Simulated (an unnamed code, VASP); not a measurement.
# One calculation of BeS, two programs

File INCAR:

```
PREC = Accurate
ENCUT = 520
EDIFF = 1E-6
ISMEAR = 0
SIGMA = 0.1
LREAL = F
LASPH = T
NELM = 80
ALGO = Normal
ISIF = 2
LWAVE = F
LCHARG = F
GGA = PE
NBANDS = 26
```

KPOINTS

```
regular mesh
0
Gamma
  4 6 4
```

The input POSCAR:

```
BeS
1.0
    5.4246342300      0.0000000000      0.0000000000
    0.0000000000      3.3137710700      0.0000000000
    0.0000000000      0.0000000000      5.5701026500
Be S
4 4
Direct
    0.8210678200      0.7500000000      0.4095370000
    0.6789321800      0.2500000000      0.9095370000
    0.3210678200      0.7500000000      0.0904630000
    0.1789321800      0.2500000000      0.5904630000
    0.8210678200      0.2500000000      0.5904630000
    0.6789321800      0.7500000000      0.0904630000
    0.3210678200      0.2500000000      0.9095370000
    0.1789321800      0.7500000000      0.4095370000
```

Input for the unnamed code:

```yaml
crystal:
  lattice:
    - [5.42463423, 0.0, 0.0]
    - [0.0, 3.31377107, 0.0]
    - [0.0, 0.0, 5.57010265]
  atoms:
    - { symbol: Be, position: [0.82106782, 0.75, 0.409537] }
    - { symbol: Be, position: [0.67893218, 0.25, 0.909537] }
    - { symbol: Be, position: [0.32106782, 0.75, 0.090463] }
    - { symbol: Be, position: [0.17893218, 0.25, 0.590463] }
    - { symbol: S, position: [0.82106782, 0.25, 0.590463] }
    - { symbol: S, position: [0.67893218, 0.75, 0.090463] }
    - { symbol: S, position: [0.32106782, 0.25, 0.909537] }
    - { symbol: S, position: [0.17893218, 0.75, 0.409537] }
basis:
  ecutwfc: 420
kpoints:
  mp_grid: { grid: [4, 6, 4] }
hamiltonian:
  xc: pbe
scf:
  occupations: { method: gaussian, width: 0.1 }
  lower_state_search: "off"
output:
  forces: true
  stress: true
  eigenvalues: true
```

Alike in both runs: task single point; functional PBE; k mesh 4 × 6 × 4; occupations gaussian, width 0.1 eV; no spin polarisation.

|  | VASP | unnamed code |
| --- | --- | --- |
| version | VASP 6.6.1 | unnamed code |
| potentials or method | VASP PAW PBE potentials, release 64 (Be, S) | scalar-relativistic, plane waves, PAW |
| plane-wave cutoff (eV) | 520 | 420 |
| valence electrons in the cell | 32 | 32 |

The unnamed code gave:

| Property | Result |
| --- | --- |
| gap on the k mesh at the Fermi level (eV) | 3.07 |
| least direct gap on the mesh (eV) | 3.46 |
| rms of the force components (eV/Å) | 1.421 |

Which values does VASP return?

gap on the k mesh at the Fermi level (eV): 3.08; least direct gap on the mesh (eV): 3.47; rms of the force components (eV/Å): 1.425.

Atom by atom the forces differ by 0.005 eV/Å (rms over components). With one functional, cell and mesh, what is left measures potentials, basis and numerics.

Run times:

- unnamed code: 4.7 s of wall time on 1 thread of an Arm Neoverse V1, started by `dft run input.yaml --threads 1 --pin off --max-ram 2560MiB --backend cpu --events-out ev --progress --plain --runs-dir out`.

Each time is that of a single run on a host shared with other jobs, which can slow it. A time includes anything else that the run computed. The unnamed code was a development build.
